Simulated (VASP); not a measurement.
Wanted: the native input for a VASP 6.6.1 run.

```
Task                   : single point
Functional             : PBEsol
Potentials or basis    : VASP PAW PBE potentials, release 64 (Si, C, F)
Cutoff                 : 520 eV
k mesh                 : 6 × 4 × 1
Occupations            : fermi-dirac, width 0.05 eV
Spin                   : no spin polarisation
Dipole correction      : no
Further INCAR settings : LREAL = Auto; ALGO = Normal; EDIFF = 1e-07; NBANDS = 82
```

The structure of Si3C3F lies in POSCAR:

```
Si3C3F
1.0
    2.1784270000     -2.1784270000      0.0000000000
    0.0000000000      0.0000000000      4.3568530000
  -22.9415010000    -22.9415010000      0.0000000000
Si C F
12 12 4
Direct
    0.9988750000      0.0071000000      0.6184930000
    0.9987960000      0.0070790000      0.4286910000
    0.9987440000      0.0027420000      0.2386510000
    0.9988960000      0.0045220000      0.7126280000
    0.9988350000      0.0071050000      0.5236810000
    0.9987700000      0.0062530000      0.3334940000
    0.4989140000      0.5025810000      0.7613900000
    0.4988570000      0.5070080000      0.5713430000
    0.4987800000      0.5072010000      0.3815410000
    0.4988880000      0.5061260000      0.6665410000
    0.4988170000      0.5071300000      0.4763530000
    0.4987590000      0.5046850000      0.2874030000
    0.9989150000      0.2632160000      0.7587780000
    0.9988460000      0.2570980000      0.5711050000
    0.9987860000      0.2571280000      0.3810790000
    0.9988760000      0.2575850000      0.6657510000
    0.9988150000      0.2571450000      0.4761870000
    0.9987610000      0.2565120000      0.2855940000
    0.4988900000      0.7563710000      0.7144440000
    0.4988280000      0.7571240000      0.5238470000
    0.4987750000      0.7576990000      0.3342830000
    0.4988620000      0.7570370000      0.6189550000
    0.4987980000      0.7571600000      0.4289290000
    0.4987490000      0.7634030000      0.2412530000
    0.9987310000      0.1314950000      0.1930390000
    0.9988760000      0.0758330000      0.7942780000
    0.4989320000      0.6312570000      0.8070060000
    0.4987740000      0.5760750000      0.2057420000
```

These files were run (other wordings do the same):

INCAR

```
SYSTEM = Si3C3F
PREC = Accurate ; ENCUT = 520
EDIFF = 1E-7 ; ISMEAR = -1
SIGMA = 0.05 ; LREAL = Auto
LASPH = .True. ; NELM = 80
ALGO = Normal ; ISIF = 2
LWAVE = .False. ; LCHARG = .False.
GGA = PS ; NBANDS = 82
```

KPOINTS

```
regular mesh
0
Gamma
  6 4 1
  0 0 0
```

Potentials or basis: VASP PAW PBE potentials, release 64 (Si, C, F).

Launch:

```bash
$ cat potpaw_PBE.64/Si/POTCAR potpaw_PBE.64/C/POTCAR potpaw_PBE.64/F/POTCAR > POTCAR
$ mpirun -np 1 vasp_std > vasp.out
```

It gave:

* Largest force: 0.372 eV/Å
* Band gap on the k mesh: 1.14 eV (least direct gap 1.20 eV)

Caveat: there is no dipole correction, which matters where the two faces differ; the PAW data sets were made with another functional, which shifts forces and pressure a little.

Wall time 19 min on 1 thread of Intel Xeon 8481C (shared host), peak memory 0.62 GiB.
